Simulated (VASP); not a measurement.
# SnTeS in VASP: a series of runs

The runs below take SnTeS through single point, with LDA, PBEsol.

Everything below comes from runs of VASP 6.6.1. Logs are shortened: lines on timing, memory, paths and dates and some standing lists are left out, and cuts for length are marked.

### 1 The cell of the first run

The cell holds a slab with vacuum, 3 atoms: a = 3.797 Å, b = 3.797 Å, c = 30.149 Å, α = 90.00°, β = 90.00°, γ = 120.00°.

### 2 Single point, LDA

Contents of INCAR:

```
  PREC = Accurate
  ENCUT = 520
  EDIFF = 1E-6
  ISMEAR = -1
  SIGMA = 0.02
  LREAL = False
  LASPH = True
  NELM = 100
  ALGO = Normal
  ISIF = 2
  LWAVE = False
  LCHARG = False
  LDIPOL = True
  IDIPOL = 3
  DIPOL = 0.5 0.5 0.299
  NBANDS = 20
```

Contents of KPOINTS:

```
Automatic mesh
0
Gamma
  12 12 1
```

Contents of POSCAR:

```
SnTeS
1.0
    3.7974974353      0.0000000000      0.0000000000
   -1.8987487177      3.2887292498      0.0000000000
    0.0000000000      0.0000000000     30.1487448496
Sn S Te
1 1 1
Direct
    0.0000000000      0.0000000000      0.3036282218
    0.3333333333      0.6666666667      0.3503247345
    0.6666666667      0.3333333333      0.2416067141
```

Potentials or basis: VASP PAW LDA potentials, release 64 (Sn_d, S, Te).

Launch:

```sh
> cat potpaw_LDA.64/Sn_d/POTCAR potpaw_LDA.64/S/POTCAR potpaw_LDA.64/Te/POTCAR > POTCAR
> mpirun -np 1 vasp_std > vasp.out
```

OUTCAR:

```text
PREC = Accurate
   ENCUT = 520
   EDIFF = 1E-6
   ISMEAR = -1
   LREAL = False
   LASPH = True
   NELM = 100
   ISIF = 2

 ion  position               nearest neighbor table
   1  0.000  0.000  0.304-   2 2.61   2 2.61   2 2.61   3 2.88   3 2.88   3 2.88
   2  0.333  0.667  0.350-   1 2.61   1 2.61   1 2.61
   3  0.667  0.333  0.242-   1 2.88   1 2.88   1 2.88

  LATTYP: Found a hexagonal cell.
 ALAT       =     3.7974974353
 C/A-ratio  =     7.9391086797

  Lattice vectors:

 A1 = (   3.7974974353,   0.0000000000,   0.0000000000)
 A2 = (  -1.8987487177,   3.2887292498,   0.0000000000)
 A3 = (   0.0000000000,   0.0000000000,  30.1487448496)

Analysis of symmetry for initial positions (statically):
=====================================================================
 Subroutine PRICEL returns:
 Original cell was already a primitive cell.

 Routine SETGRP: Setting up the symmetry group for a
 hexagonal supercell.

 Subroutine GETGRP returns: Found  6 space group operations
 (whereof  6 operations were pure point group operations)
 out of a pool of 24 trial point group operations.

The static configuration has the point symmetry C_3v.

Analysis of symmetry for dynamics (positions and initial velocities):
=====================================================================
 Subroutine PRICEL returns:
 Original cell was already a primitive cell.

 Routine SETGRP: Setting up the symmetry group for a
 hexagonal supercell.

 Subroutine GETGRP returns: Found  6 space group operations
 (whereof  6 operations were pure point group operations)
 out of a pool of 24 trial point group operations.

The dynamic configuration has the point symmetry C_3v.

 Subroutine INISYM returns: Found  6 space group operations
 (whereof  6 operations are pure point group operations),
 and found     1 'primitive' translations

----------------------------------------------------------------------------------------

                                     Primitive cell

  volume of cell :     376.5259

  direct lattice vectors                    reciprocal lattice vectors
     3.797497435  0.000000000  0.000000000     0.263331317  0.152034407  0.000000000
    -1.898748718  3.288729250  0.000000000     0.000000000  0.304068813  0.000000000
     0.000000000  0.000000000 30.148744850     0.000000000  0.000000000  0.033168877

  length of vectors
     3.797497435  3.797497435 30.148744850     0.304068813  0.304068813  0.033168877

  position of ions in fractional coordinates (direct lattice)
     0.000000000  0.000000000  0.303628222
     0.333333333  0.666666667  0.350324734
     0.666666667  0.333333333  0.241606714

  ion indices of the primitive-cell ions
   primitive index   ion index
                 1           1
                 2           2
                 3           3

----------------------------------------------------------------------------------------

 KPOINTS: Automatic mesh

Automatic generation of k-mesh.
 Grid dimensions read from file:
 generate k-points for:   12   12    1

 Generating k-lattice:

  Cartesian coordinates                     Fractional coordinates (reciprocal lattice)
     0.021944276  0.012669534  0.000000000     0.083333333 -0.000000000  0.000000000
     0.000000000  0.025339068  0.000000000     0.000000000  0.083333333  0.000000000
     0.000000000  0.000000000  0.033168877     0.000000000  0.000000000  1.000000000

  Length of vectors
     0.025339068  0.025339068  0.033168877

  Shift w.r.t. Gamma in fractional coordinates (k-lattice)
     0.000000000  0.000000000  0.000000000

 Subroutine IBZKPT returns following result:
 ===========================================

 Found     19 irreducible k-points:

 Following reciprocal coordinates:
            Coordinates               Weight
  0.000000  0.000000  0.000000      1.000000
  0.083333  0.000000  0.000000      6.000000
  0.166667  0.000000  0.000000      6.000000
  0.250000  0.000000  0.000000      6.000000
  0.333333  0.000000  0.000000      6.000000
  0.416667  0.000000  0.000000      6.000000
[... 11 lines left out ...]
  0.333333  0.250000  0.000000     12.000000
  0.333333  0.333333  0.000000      2.000000
   k-points           NKPTS =     19   k-points in BZ     NKDIM =     19   number of bands    NBANDS=     20
   number of dos      NEDOS =    301   number of ions     NIONS =      3
   total plane-waves  NPLWV = 175616
   dimension x,y,z NGX =    28 NGY =   28 NGZ =  224
   dimension x,y,z NGXF=    56 NGYF=   56 NGZF=  448
   ions per type =               1   1   1
   NGX,Y,Z   is equivalent  to a cutoff of  12.26, 12.26, 12.35 a.u.
   NGXF,Y,Z  is equivalent  to a cutoff of  24.52, 24.52, 24.70 a.u.
 SYSTEM =  unknown system
   PREC   = accura    normal or accurate (medium, high low for compatibility)
   ISTART =      0    job   : 0-new  1-cont  2-samecut
   ICHARG =      2    charge: 1-file 2-atom 10-const
   ISPIN  =      1    spin polarized calculation?
   LNONCOLLINEAR =      F non collinear calculations
   LSORBIT =      F    spin-orbit coupling
   LASPH  =      T    aspherical Exc in radial PAW
   ENCUT  =  520.0 eV  38.22 Ry    6.18 a.u.   7.06  7.06 56.06*2*pi/ulx,y,z
   NELM   =    100;   NELMIN=  2; NELMDL= -5     # of ELM steps
   EDIFF  = 0.1E-05   stopping-criterion for ELM
   LREAL  =      F    real-space projection
   EDIFFG = 0.1E-04   stopping-criterion for IOM
   NSW    =      0    number of steps for IOM
   IBRION =     -1    ionic relax: 0-MD 1-quasi-New 2-CG
   NFREE  =      0    steps in history (QN), initial steepest desc. (CG)
   ISIF   =      2    stress and relaxation
   ISYM   =      2    0-nonsym 1-usesym 2-fastsym
   POTIM  = 0.5000    time-step for ionic-motion
   TEBEG  =    0.0;   TEEND  =   0.0 temperature during run
   PSTRESS=    0.0 pullay stress
   NELECT =      26.0000    total number of electrons
   NUPDOWN=      -1.0000    fix difference up-down
   EMIN   =  10.00;   EMAX   =-10.00  energy-range for DOS
   EFERMI =   0.00;   METHOD = LEGACY
   ISMEAR =    -1;   SIGMA  =   0.02  broadening in eV -4-tet -1-fermi 0-gaus
   EFERMI_NEDOS =   21; number of points for ismear=-14 and -15
   IALGO  =     38    algorithm
   IMIX   =      4    mixing-type and parameters
     AMIX     =   0.40;   BMIX     =  1.00
     AMIX_MAG =   1.60;   BMIX_MAG =  1.00
  volume/ion in A,a.u.               =     125.51       846.97
  Fermi-wavevector in a.u.,A,eV,Ry     =   0.671637  1.269209  6.137529  0.451096
  Thomas-Fermi vector in A             =   1.747516
   LORBIT       =      0    0 simple, 1 ext, 2 COOP (PROOUT), +10 PAW based schemes
   GGA     = CA    functional components
   LHFCALC =     F    Hartree Fock is set to
   AEXX    =    0.0000 exact exchange contribution
   IVDW    =     0    specifies the selected vdW correction
   LEPSILON=     F    determine dielectric tensor
   LRPA    =     F    only Hartree local field effects (RPA)
 non-spin polarized calculation
  energy-cutoff  :      520.00
  volume of cell :      376.53
 maximum number of plane-waves:     10197
   NGX = 15   NGY = 15   NGZ =113

 number of electron      26.0000001 magnetization

 dipolmoment           0.000000      0.000000      0.043702 electrons x Angstroem

 Free energy of the ion-electron system (eV)
  ---------------------------------------------------
  ext. energy  EPLUGINS =         0.00000000
  ---------------------------------------------------
  free energy    TOTEN  =       -13.27374871 eV

  energy without entropy =      -13.27218831  energy(sigma->0) =      -13.27296851

 E-fermi :  -2.8691     XC(G=0):  -2.4745

 val. band max:       -2.8936108336   @ k =   0.1667   0.0000   0.0000
 cond. band min:      -2.8042118573   @ k =   0.4167   0.0833   0.0000
 fundamental gap:      0.0893989763
 Fermi energy:        -2.8690542808

 k-point     1 :       0.0000    0.0000    0.0000
  band No.  band energies     occupation
      1     -24.7013      2.00000
      2     -24.7013      2.00000
      3     -24.6601      2.00000
      4     -24.6453      2.00000
      5     -24.6453      2.00000
      6     -16.9451      2.00000
[... 12 lines left out ...]
     19       2.2775      0.00000
     20       2.2893      0.00000

 k-point     2 :       0.0833    0.0000    0.0000
  band No.  band energies     occupation
      1     -24.7041      2.00000
      2     -24.6985      2.00000
      3     -24.6580      2.00000
      4     -24.6471      2.00000
      5     -24.6450      2.00000
      6     -16.8754      2.00000
[... 12 lines left out ...]
     19       2.3618      0.00000
     20       2.4300      0.00000

 k-point     3 :       0.1667    0.0000    0.0000
  band No.  band energies     occupation
      1     -24.7125      2.00000
      2     -24.6916      2.00000
      3     -24.6547      2.00000
      4     -24.6487      2.00000
      5     -24.6434      2.00000
      6     -16.6720      2.00000
[... 12 lines left out ...]
     19       2.5533      0.00000
     20       2.8017      0.00000

 k-point     4 :       0.2500    0.0000    0.0000
  band No.  band energies     occupation
      1     -24.7249      2.00000
      2     -24.6842      2.00000
      3     -24.6596      2.00000
      4     -24.6406      2.00000
      5     -24.6392      2.00000
      6     -16.3562      2.00000
[... 12 lines left out ...]
     19       2.7729      0.00000
     20       3.1557      0.00000

 k-point     5 :       0.3333    0.0000    0.0000
  band No.  band energies     occupation
      1     -24.7379      2.00000
      2     -24.6796      2.00000
      3     -24.6652      2.00000
      4     -24.6321      2.00000
      5     -24.6312      2.00000
      6     -15.9768      2.00000
[... 12 lines left out ...]
     19       3.1005      0.00000
     20       3.6637      0.00000

 k-point     6 :       0.4167    0.0000    0.0000
  band No.  band energies     occupation
      1     -24.7477      2.00000
      2     -24.6778      2.00000
      3     -24.6691      2.00000
      4     -24.6253      2.00000
      5     -24.6242      2.00000
      6     -15.6349      2.00000
[... 12 lines left out ...]
     19       3.7324      0.00000
     20       4.4186      0.00000

 k-point     7 :       0.5000    0.0000    0.0000
  band No.  band energies     occupation
      1     -24.7513      2.00000
      2     -24.6774      2.00000
      3     -24.6705      2.00000
      4     -24.6225      2.00000
      5     -24.6216      2.00000
      6     -15.4889      2.00000
[... 12 lines left out ...]
     19       4.4640      0.00000
     20       4.7126      0.00000
[... 162 lines left out ...]
 k-point    15 :       0.3333    0.1667    0.0000
  band No.  band energies     occupation
      1     -24.7376      2.00000
      2     -24.6884      2.00000
      3     -24.6614      2.00000
      4     -24.6345      2.00000
      5     -24.6219      2.00000
      6     -15.5218      2.00000
[... 12 lines left out ...]
     19       3.9889      0.00000
     20       4.6026      0.00000

 k-point    16 :       0.4167    0.1667    0.0000
  band No.  band energies     occupation
      1     -24.7397      2.00000
      2     -24.6887      2.00000
      3     -24.6623      2.00000
      4     -24.6295      2.00000
      5     -24.6230      2.00000
      6     -15.3941      2.00000
[... 12 lines left out ...]
     19       4.6265      0.00000
     20       4.7987      0.00000

 k-point    17 :       0.2500    0.2500    0.0000
  band No.  band energies     occupation
      1     -24.7312      2.00000
      2     -24.6938      2.00000
      3     -24.6557      2.00000
      4     -24.6413      2.00000
      5     -24.6219      2.00000
      6     -15.5324      2.00000
[... 12 lines left out ...]
     19       3.9072      0.00000
     20       4.1488      0.00000

 k-point    18 :       0.3333    0.2500    0.0000
  band No.  band energies     occupation
      1     -24.7293      2.00000
      2     -24.6988      2.00000
      3     -24.6536      2.00000
      4     -24.6377      2.00000
      5     -24.6238      2.00000
      6     -15.3397      2.00000
[... 12 lines left out ...]
     19       4.3650      0.00000
     20       4.7142      0.00000

 k-point    19 :       0.3333    0.3333    0.0000
  band No.  band energies     occupation
      1     -24.7225      2.00000
      2     -24.7064      2.00000
      3     -24.6449      2.00000
      4     -24.6438      2.00000
      5     -24.6255      2.00000
      6     -15.2714      2.00000
[... 12 lines left out ...]
     19       4.3927      0.00000
     20       5.1719      0.00000

------------------------ aborting loop because EDIFF is reached ----------------------------------------

 vacuum level on the upper side and lower side of the slab       (xc-potential included)         0.304        -0.318

  FORCE on cell =-STRESS in cart. coord.  units (eV):
  Direction    XX          YY          ZZ          XY          YZ          ZX
  --------------------------------------------------------------------------------------
  -------------------------------------------------------------------------------------
  Total        0.0355242      0.0355242      0.0398097     -0.0000000     -0.0000000      0.0000000
  in kB        0.1511613      0.1511613      0.1693965     -0.0000000     -0.0000000      0.0000000
  external PRESSURE =       0.1572397 kB  Pullay stress =       0.0000000 kB

 VOLUME and BASIS-vectors are now :
 -----------------------------------------------------------------------------
  energy-cutoff  :      520.00
  volume of cell :      376.53
      direct lattice vectors                 reciprocal lattice vectors
     3.797497435  0.000000000  0.000000000     0.263331317  0.152034407  0.000000000
    -1.898748718  3.288729250  0.000000000     0.000000000  0.304068813  0.000000000
     0.000000000  0.000000000 30.148744850     0.000000000  0.000000000  0.033168877

 POSITION                                       TOTAL-FORCE (eV/Angst)
 -----------------------------------------------------------------------------------
      0.00000      0.00000      9.15401        -0.000000     -0.000000      0.015115
     -0.00000      2.19249     10.56185         0.000000     -0.000000      0.009582
      1.89875      1.09624      7.28414        -0.000000      0.000000     -0.024697
 -----------------------------------------------------------------------------------
    total drift:                               -0.000000      0.000000     -0.000209

  FREE ENERGIE OF THE ION-ELECTRON SYSTEM (eV)
  ---------------------------------------------------
  free  energy   TOTEN  =       -13.2737487059 eV

  energy  without entropy=      -13.2721883056  energy(sigma->0) =      -13.27296851

 vacuum level on the upper side and lower side of the slab         2.728         2.096
```

Wall time 5.6 min (1 thread of Intel Xeon 8259CL, shared host); peak memory 0.43 GiB.

Results:

| Property | Result |
| --- | --- |
| Free energy | -13.2737 eV |
| Largest force | 0.025 eV/Å |
| Band gap on the k mesh | zero (bands 13 and 14 overlap by 0.63 eV) |

Forces on the atoms (eV/Å):
```
Sn   0.000  0.000  0.015
S    0.000  0.000  0.010
Te   0.000  0.000 -0.025
```

Caveat: spin-orbit coupling is left out, which moves the levels of the heavy elements.

### 3 Single point, PBEsol

This run uses another cell than the first one.

Contents of INCAR:

```
PREC = Accurate
ENCUT = 520
EDIFF = 1E-7
ISMEAR = -1
SIGMA = 0.02
LREAL = F
LASPH = T
NELM = 80
ALGO = Normal
ISIF = 2
LWAVE = F
LCHARG = T
LDIPOL = T
IDIPOL = 3
DIPOL = 0.5 0.5 0.299
GGA = PS
LELF = T
LVHAR = T
LVACPOTAV = T
NBANDS = 20
```

KPOINTS is that of step 2.

Contents of POSCAR:

```
SnTeS
1.0
    3.8293177942      0.0000000000      0.0000000000
   -1.9146588971      3.3162864889      0.0000000000
    0.0000000000      0.0000000000     30.1487448496
Sn S Te
1 1 1
Direct
    0.0000000000      0.0000000000      0.3036240120
    0.3333333333      0.6666666667      0.3505763763
    0.6666666667      0.3333333333      0.2413592821
```

Potentials or basis: VASP PAW PBE potentials, release 64 (Sn_d, S, Te).

Launch:

```sh
> cat potpaw_PBE.64/Sn_d/POTCAR potpaw_PBE.64/S/POTCAR potpaw_PBE.64/Te/POTCAR > POTCAR
> mpirun -np 1 vasp_std > vasp.out
```

Wall time 6.5 min (1 thread of Intel Xeon 8259CL, shared host); peak memory 0.55 GiB.

The run converged. Its results:

```
Free energy                     : -12.5897 eV
Largest force                   : 0.020 eV/Å
Band gap on the k mesh          : zero (bands 13 and 14 overlap by 0.57 eV)
Work function of the upper face : 5.46 eV
Work function of the lower face : 4.83 eV
```

Forces in eV/Å, atoms in the order of the input:
```
Sn   0.000  0.000  0.011
S    0.000  0.000  0.009
Te   0.000  0.000 -0.020
```

Levels at points of the mesh, in eV from the Fermi level:
| k point | band 11 | band 12 | band 13 | band 14 | band 15 | band 16 |
| --- | --- | --- | --- | --- | --- | --- |
| (0.00, 0.00, 0.00) | -1.93 | 0.28 | 0.28 | 0.54 | 2.98 | 3.68 |
| (0.50, 0.00, 0.00) | -3.16 | -1.60 | -0.72 | -0.29 | 3.17 | 4.00 |

Caveat: the PAW data sets were made with another functional, which shifts forces and pressure a little; spin-orbit coupling is left out, which moves the levels of the heavy elements.

The gap in the log of VASP goes by the Fermi energy; the results here count the filled bands.